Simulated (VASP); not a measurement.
# Co (P6_3/mmc) in VASP: further runs

Co is run at these levels: PBE, PBEsol+D3(BJ); tasks: single point.

Program: VASP 6.6.1. These are calculated values, not measurements. Logs are shortened: lines on timing, memory, paths and dates and some standing lists are left out, and cuts for length are marked.

## (1) The cell of the first run

It takes space group P6_3/mmc (No. 194, hexagonal). Conventional cell: a = 2.471 Å, b = 2.471 Å, c = 8.088 Å, α = 90.00°, β = 90.00°, γ = 120.00°. Within 3.3 Å of Co (site symmetry -6m2) lie 12 Co at 2.47 Å. Within 3.3 Å of Co (site symmetry -3m) lie 12 Co at 2.47 Å.

## (2) Single point, PBE, collinear spin, ferromagnetic start

INCAR reads:

```
SYSTEM = Co
ALGO = Normal ; EDIFF = 1E-6
ENCUT = 600 ; GGA = PE
GGA_COMPAT = .False. ; ISIF = 2
ISMEAR = 0 ; ISPIN = 2
LASPH = .True. ; LCHARG = .False.
LMAXMIX = 4 ; LORBIT = 11
LREAL = .False. ; LWAVE = .False.
MAGMOM = 2 2 2 2 ; NBANDS = 30
NELM = 200 ; PREC = Accurate
SIGMA = 0.018000000000000002
```

KPOINTS reads:

```
k-points
0
Gamma
  12 12 4
  0 0 0
```

POSCAR reads:

```
Co
1.0
    2.4705617809      0.0000000000      0.0000000000
   -1.2352808905      2.1395692639      0.0000000000
    0.0000000000      0.0000000000      8.0882338000
Co
4
Direct
    0.6666666667      0.3333333333      0.7500000000
    0.0000000000      0.0000000000      0.5000000000
    0.3333333333      0.6666666667      0.2500000000
    0.0000000000      0.0000000000      0.0000000000
```

Potentials or basis: VASP PAW PBE potentials, release 64 (Co).

Started as:

```sh
$ cat potpaw_PBE.64/Co/POTCAR > POTCAR
$ mpirun -np 1 vasp_std > vasp.out
```

OUTCAR:

```text
SYSTEM = Co
   EDIFF = 1E-6
   ENCUT = 600
   GGA = PE
   ISIF = 2
   ISMEAR = 0
   ISPIN = 2
   LASPH = .True.
   LORBIT = 11
   LREAL = .False.
   NELM = 200
   PREC = Accurate

 ion  position               nearest neighbor table
   1  0.667  0.333  0.750-   2 2.47   4 2.47   2 2.47   4 2.47   2 2.47   4 2.47
   2  0.000  0.000  0.500-   1 2.47   3 2.47   1 2.47   3 2.47   1 2.47   3 2.47
   3  0.333  0.667  0.250-   2 2.47   4 2.47   2 2.47   4 2.47   2 2.47   4 2.47
   4  0.000  0.000  0.000-   1 2.47   3 2.47   1 2.47   3 2.47   1 2.47   3 2.47

  LATTYP: Found a hexagonal cell.
 ALAT       =     2.4705617809
 C/A-ratio  =     3.2738439745

  Lattice vectors:

 A1 = (   2.4705617809,   0.0000000000,   0.0000000000)
 A2 = (  -1.2352808905,   2.1395692639,   0.0000000000)
 A3 = (   0.0000000000,   0.0000000000,   8.0882338000)

Analysis of symmetry for initial positions (statically):
=====================================================================
 Subroutine PRICEL returns:
 Original cell was already a primitive cell.

 Routine SETGRP: Setting up the symmetry group for a
 hexagonal supercell.

 Subroutine GETGRP returns: Found 24 space group operations
 (whereof 12 operations were pure point group operations)
 out of a pool of 24 trial point group operations.

The static configuration has the point symmetry D_3d.
 The point group associated with its full space group is D_6h.

Analysis of symmetry for dynamics (positions and initial velocities):
=====================================================================
 Subroutine PRICEL returns:
 Original cell was already a primitive cell.

 Routine SETGRP: Setting up the symmetry group for a
 hexagonal supercell.

 Subroutine GETGRP returns: Found 24 space group operations
 (whereof 12 operations were pure point group operations)
 out of a pool of 24 trial point group operations.

The dynamic configuration has the point symmetry D_3d.
 The point group associated with its full space group is D_6h.

Analysis of structural, dynamic, and magnetic symmetry:
=====================================================================
 Subroutine PRICEL returns:
 Original cell was already a primitive cell.

 Routine SETGRP: Setting up the symmetry group for a
 hexagonal supercell.

 Subroutine GETGRP returns: Found 24 space group operations
 (whereof 12 operations were pure point group operations)
 out of a pool of 24 trial point group operations.

The overall configuration has the point symmetry D_3d.
 The point group associated with its full space group is D_6h.

 Subroutine INISYM returns: Found 24 space group operations
 (whereof 12 operations are pure point group operations),
 and found     1 'primitive' translations

----------------------------------------------------------------------------------------

                                     Primitive cell

  volume of cell :      42.7539

  direct lattice vectors                    reciprocal lattice vectors
     2.470561781  0.000000000  0.000000000     0.404766239  0.233691897  0.000000000
    -1.235280890  2.139569264  0.000000000     0.000000000  0.467383794  0.000000000
     0.000000000  0.000000000  8.088233800     0.000000000  0.000000000  0.123636386

  length of vectors
     2.470561781  2.470561781  8.088233800     0.467383794  0.467383794  0.123636386

  position of ions in fractional coordinates (direct lattice)
     0.666666667  0.333333333  0.750000000
     0.000000000  0.000000000  0.500000000
     0.333333333  0.666666667  0.250000000
     0.000000000  0.000000000  0.000000000

  ion indices of the primitive-cell ions
   primitive index   ion index
                 1           1
                 2           2
                 3           3
                 4           4

----------------------------------------------------------------------------------------

 KPOINTS: k-points

Automatic generation of k-mesh.
 Grid dimensions read from file:
 generate k-points for:   12   12    4

 Generating k-lattice:

  Cartesian coordinates                     Fractional coordinates (reciprocal lattice)
     0.033730520  0.019474325  0.000000000     0.083333333  0.000000000  0.000000000
     0.000000000  0.038948649  0.000000000     0.000000000  0.083333333  0.000000000
     0.000000000  0.000000000  0.030909097     0.000000000  0.000000000  0.250000000

  Length of vectors
     0.038948649  0.038948649  0.030909097

  Shift w.r.t. Gamma in fractional coordinates (k-lattice)
     0.000000000  0.000000000  0.000000000

 Subroutine IBZKPT returns following result:
 ===========================================

 Found     57 irreducible k-points:

 Following reciprocal coordinates:
            Coordinates               Weight
  0.000000  0.000000  0.000000      1.000000
  0.083333  0.000000  0.000000      6.000000
  0.166667 -0.000000  0.000000      6.000000
  0.250000  0.000000  0.000000      6.000000
  0.333333  0.000000  0.000000      6.000000
  0.416667  0.000000  0.000000      6.000000
[... 16 lines left out ...]
  0.250000  0.000000  0.250000     12.000000
  0.333333  0.000000  0.250000     12.000000
 [... further k-points ...]
   k-points           NKPTS =     57   k-points in BZ     NKDIM =     57   number of bands    NBANDS=     30
   number of dos      NEDOS =    301   number of ions     NIONS =      4
   total plane-waves  NPLWV =  28000
   dimension x,y,z NGX =    20 NGY =   20 NGZ =   70
   dimension x,y,z NGXF=    40 NGYF=   40 NGZF=  140
   ions per type =               4
   NGX,Y,Z   is equivalent  to a cutoff of  13.46, 13.46, 14.39 a.u.
   NGXF,Y,Z  is equivalent  to a cutoff of  26.92, 26.92, 28.78 a.u.
 SYSTEM =  Co
   PREC   = accura    normal or accurate (medium, high low for compatibility)
   ISTART =      0    job   : 0-new  1-cont  2-samecut
   ICHARG =      2    charge: 1-file 2-atom 10-const
   ISPIN  =      2    spin polarized calculation?
   LNONCOLLINEAR =      F non collinear calculations
   LSORBIT =      F    spin-orbit coupling
   LASPH  =      T    aspherical Exc in radial PAW
   ENCUT  =  600.0 eV  44.10 Ry    6.64 a.u.   4.93  4.93 16.15*2*pi/ulx,y,z
   NELM   =    200;   NELMIN=  2; NELMDL= -5     # of ELM steps
   EDIFF  = 0.1E-05   stopping-criterion for ELM
   LREAL  =      F    real-space projection
   EDIFFG = 0.1E-04   stopping-criterion for IOM
   NSW    =      0    number of steps for IOM
   IBRION =     -1    ionic relax: 0-MD 1-quasi-New 2-CG
   NFREE  =      0    steps in history (QN), initial steepest desc. (CG)
   ISIF   =      2    stress and relaxation
   ISYM   =      2    0-nonsym 1-usesym 2-fastsym
   POTIM  = 0.5000    time-step for ionic-motion
   TEBEG  =    0.0;   TEEND  =   0.0 temperature during run
   PSTRESS=    0.0 pullay stress
   NELECT =      36.0000    total number of electrons
   NUPDOWN=      -1.0000    fix difference up-down
   EMIN   =  10.00;   EMAX   =-10.00  energy-range for DOS
   EFERMI =   0.00;   METHOD = LEGACY
   ISMEAR =     0;   SIGMA  =   0.02  broadening in eV -4-tet -1-fermi 0-gaus
   EFERMI_NEDOS =   21; number of points for ismear=-14 and -15
   IALGO  =     38    algorithm
   IMIX   =      4    mixing-type and parameters
     AMIX     =   0.40;   BMIX     =  1.00
     AMIX_MAG =   1.60;   BMIX_MAG =  1.00
  volume/ion in A,a.u.               =      10.69        72.13
  Fermi-wavevector in a.u.,A,eV,Ry     =   1.545908  2.921343 32.515647  2.389833
  Thomas-Fermi vector in A             =   2.651220
   LORBIT       =     11    0 simple, 1 ext, 2 COOP (PROOUT), +10 PAW based schemes
   GGA     = PE    functional components
   LHFCALC =     F    Hartree Fock is set to
   AEXX    =    0.0000 exact exchange contribution
   IVDW    =     0    specifies the selected vdW correction
   LEPSILON=     F    determine dielectric tensor
   LRPA    =     F    only Hartree local field effects (RPA)
 spin polarized calculation
 Gauss-broadening in eV      SIGMA  =   0.02
  energy-cutoff  :      600.00
  volume of cell :       42.75
 maximum number of plane-waves:      1473
 NGX is ok and might be reduce to    20

 number of electron      36.0000004 magnetization       6.5827721

 Free energy of the ion-electron system (eV)
  ---------------------------------------------------
  ext. energy  EPLUGINS =         0.00000000
  ---------------------------------------------------
  free energy    TOTEN  =       -28.09973026 eV

  energy without entropy =      -28.09889411  energy(sigma->0) =      -28.09931219

 E-fermi :  10.5291     XC(G=0): -13.4928

 val. band max:       10.5275928928   @ k =   0.4167   0.0833   0.2500
 cond. band min:      10.5397230681   @ k =   0.2500   0.0833   0.2500
 fundamental gap:      0.0121301753
 Fermi energy:        10.5290716498

 spin component 1

 k-point     1 :       0.0000    0.0000    0.0000
  band No.  band energies     occupation
      1       1.4635      1.00000
      2       3.6787      1.00000
      3       3.7042      1.00000
      4       5.2557      1.00000
      5       7.4489      1.00000
      6       7.4864      1.00000
[... 781 lines left out ...]
     29      25.3015      0.00000
     30      26.1555      0.00000

 [... further k-points ...]

 spin component 2

 k-point     1 :       0.0000    0.0000    0.0000
  band No.  band energies     occupation
      1       1.4813      1.00000
      2       3.7818      1.00000
      3       3.7822      1.00000
      4       6.1906      1.00000
      5       8.7995      1.00000
      6       8.8649      1.00000
[... 781 lines left out ...]
     29      25.6826      0.00000
     30      26.5655      0.00000

 [... further k-points ...]
[... 5 lines left out ...]
  --------------------------------------------------------------------------------------
  -------------------------------------------------------------------------------------
  Total        1.3678780      1.3678780      0.2052046     -0.0000000      0.0000000     -0.0000000
  in kB       51.2604241     51.2604241      7.6899204     -0.0000000      0.0000000     -0.0000000
  external PRESSURE =      36.7369228 kB  Pullay stress =       0.0000000 kB

 VOLUME and BASIS-vectors are now :
 -----------------------------------------------------------------------------
  energy-cutoff  :      600.00
  volume of cell :       42.75
      direct lattice vectors                 reciprocal lattice vectors
     2.470561781  0.000000000  0.000000000     0.404766239  0.233691897  0.000000000
    -1.235280890  2.139569264  0.000000000     0.000000000  0.467383794  0.000000000
     0.000000000  0.000000000  8.088233800     0.000000000  0.000000000  0.123636386

 POSITION                                       TOTAL-FORCE (eV/Angst)
 -----------------------------------------------------------------------------------
      1.23528      0.71319      6.06618         0.000000     -0.000000      0.000000
      0.00000      0.00000      4.04412        -0.000000     -0.000000      0.000000
     -0.00000      1.42638      2.02206        -0.000000      0.000000     -0.000000
      0.00000      0.00000      0.00000        -0.000000     -0.000000      0.000000
 -----------------------------------------------------------------------------------
    total drift:                                0.000000     -0.000000      0.000000

  FREE ENERGIE OF THE ION-ELECTRON SYSTEM (eV)
  ---------------------------------------------------
  free  energy   TOTEN  =       -28.0997302646 eV

  energy  without entropy=      -28.0988941149  energy(sigma->0) =      -28.09931219

 total charge

# of ion       s       p       d       tot
------------------------------------------
    1        0.496   0.539   7.263   8.298
    2        0.498   0.535   7.272   8.304
    3        0.496   0.539   7.263   8.298
    4        0.498   0.535   7.272   8.304
--------------------------------------------------
tot          1.988   2.147  29.070  33.205

 magnetization (x)

# of ion       s       p       d       tot
------------------------------------------
    1       -0.013  -0.052   1.737   1.672
    2       -0.013  -0.049   1.710   1.649
    3       -0.013  -0.052   1.737   1.672
    4       -0.013  -0.049   1.710   1.649
--------------------------------------------------
tot         -0.052  -0.201   6.894   6.642
```

It took 4.8 min on 1 thread of Oxide Virtual Turin-like, shared host; peak memory 0.23 GiB.

What came out:

| Item | Value |
| --- | --- |
| Free energy | -28.0997 eV |
| Pressure | 3.7 GPa |
| Net moment | 6.58 μB per cell |
| Site moments | Co +1.67, +1.65 (each value once) μB |
| Valence electrons inside the program's atomic spheres | Co 8.30 |

Levels at points of the mesh, in eV from the Fermi level:
Spin up:
| k point | band 19 | band 20 | band 21 | band 22 | band 23 | band 24 | band 25 | band 26 |
| --- | --- | --- | --- | --- | --- | --- | --- | --- |
| (0.00, 0.00, 0.00) | -1.52 | -1.20 | -1.20 | -0.81 | -0.81 | -0.29 | 6.24 | 14.81 |
| (0.50, 0.00, 0.00) | -0.55 | -0.54 | 0.28 | 1.39 | 2.50 | 3.13 | 7.05 | 7.07 |
| (0.00, 0.00, 0.50) | -1.67 | -1.67 | -0.98 | -0.98 | -0.98 | -0.98 | 9.25 | 9.25 |
| (0.50, 0.00, 0.50) | -0.57 | -0.57 | 1.25 | 1.25 | 2.82 | 2.82 | 7.40 | 7.40 |
Spin down:
```
           k point  band 12  band 13  band 14  band 15  band 16  band 17
(0.00, 0.00, 0.00)    -0.84    -0.84    -0.80    -0.80    -0.33     0.07
(0.50, 0.00, 0.00)    -0.09    -0.05     0.52     1.21     1.23     1.24
(0.00, 0.00, 0.50)    -1.04    -0.94    -0.94    -0.94    -0.94     0.25
(0.50, 0.00, 0.50)    -0.84    -0.24    -0.24     0.83     0.83     1.23
```

Caveat: the cell stands under pressure.

## (3) Single point, PBEsol+D3(BJ), collinear spin, ferromagnetic start

This run uses another cell than the first one, of 11.33 Å³/atom.

INCAR reads:

```
PREC     = Accurate       # precision mode
ENCUT    = 520            # plane-wave cutoff, eV
EDIFF    = 1E-7           # SCF threshold, eV
ISMEAR   = -1             # smearing method
SIGMA    = 0.05           # smearing width, eV
LREAL    = False          # projectors in reciprocal space
LASPH    = True           # aspherical terms in the spheres
NELM     = 150            # most SCF steps
ALGO     = Normal         # electronic algorithm
ISIF     = 2              # what is computed and relaxed
LWAVE    = False          # write WAVECAR
LCHARG   = False          # write CHGCAR
ISPIN    = 2              # spin polarisation
MAGMOM   = 2 2 2 2        # initial moments
LORBIT   = 11             # projections on sites
LMAXMIX  = 4              # l up to which the mixer works
GGA      = PS             # functional
IVDW     = 12             # dispersion correction
NBANDS   = 30             # bands
```

KPOINTS reads:

```
Automatic mesh
0
Gamma
  12 12 4
```

POSCAR reads:

```
Co
1.0
    2.5190164704      0.0000000000      0.0000000000
   -1.2595082352      2.1815322559      0.0000000000
    0.0000000000      0.0000000000      8.2468668932
Co
4
Direct
    0.6666666667      0.3333333333      0.7500000000
    0.0000000000      0.0000000000      0.5000000000
    0.3333333333      0.6666666667      0.2500000000
    0.0000000000      0.0000000000      0.0000000000
```

Potentials or basis: VASP PAW PBE potentials, release 64 (Co).

Started as:

```sh
$ cat potpaw_PBE.64/Co/POTCAR > POTCAR
$ mpirun -np 1 vasp_std > vasp.out
```

Run time: 2 min. Hardware: 1 thread of Oxide Virtual Turin-like, shared host; peak memory 0.22 GiB.

It converged, with:

- Free energy: -32.1523 eV
- Pressure: -22.1 GPa
- Net moment: 6.75 μB per cell
- Site moments: Co +1.71, +1.70 (each value once) μB
- Valence electrons inside the program's atomic spheres: Co 8.19
- Dispersion energy per atom: -0.364 eV

Stress tensor (GPa, compression positive):
```
-21.08   0.00   0.00
  0.00 -21.08   0.00
  0.00   0.00 -24.27
```

Levels at points of the mesh, in eV from the Fermi level:
Spin up:
| k point | band 20 | band 21 | band 22 | band 23 | band 24 | band 25 |
| --- | --- | --- | --- | --- | --- | --- |
| (0.00, 0.00, 0.00) | -1.24 | -1.24 | -0.88 | -0.88 | -0.31 | 5.71 |
| (0.50, 0.00, 0.00) | -0.63 | 0.21 | 1.27 | 2.24 | 2.84 | 6.50 |
| (0.00, 0.00, 0.50) | -1.67 | -1.04 | -1.04 | -1.04 | -1.04 | 8.67 |
| (0.50, 0.00, 0.50) | -0.66 | 1.09 | 1.09 | 2.57 | 2.57 | 6.87 |
Spin down:
```tsv
k point	band 10	band 11	band 12	band 13	band 14	band 15	band 16	band 17	band 18	band 19
(0.00, 0.00, 0.00)	-1.01	-1.01	-0.75	-0.75	-0.71	-0.71	-0.29	0.08	0.08	0.40
(0.50, 0.00, 0.00)	-1.02	-0.73	-0.05	-0.03	0.52	1.14	1.16	1.16	1.20	1.24
(0.00, 0.00, 0.50)	-0.94	-0.94	-0.94	-0.84	-0.84	-0.84	-0.84	0.25	0.25	0.25
(0.50, 0.00, 0.50)	-0.78	-0.75	-0.75	-0.20	-0.20	0.79	0.79	1.16	1.16	1.26
```

Caveat: the cell stands under tension; the PAW data sets were made with another functional, which shifts forces and pressure a little.
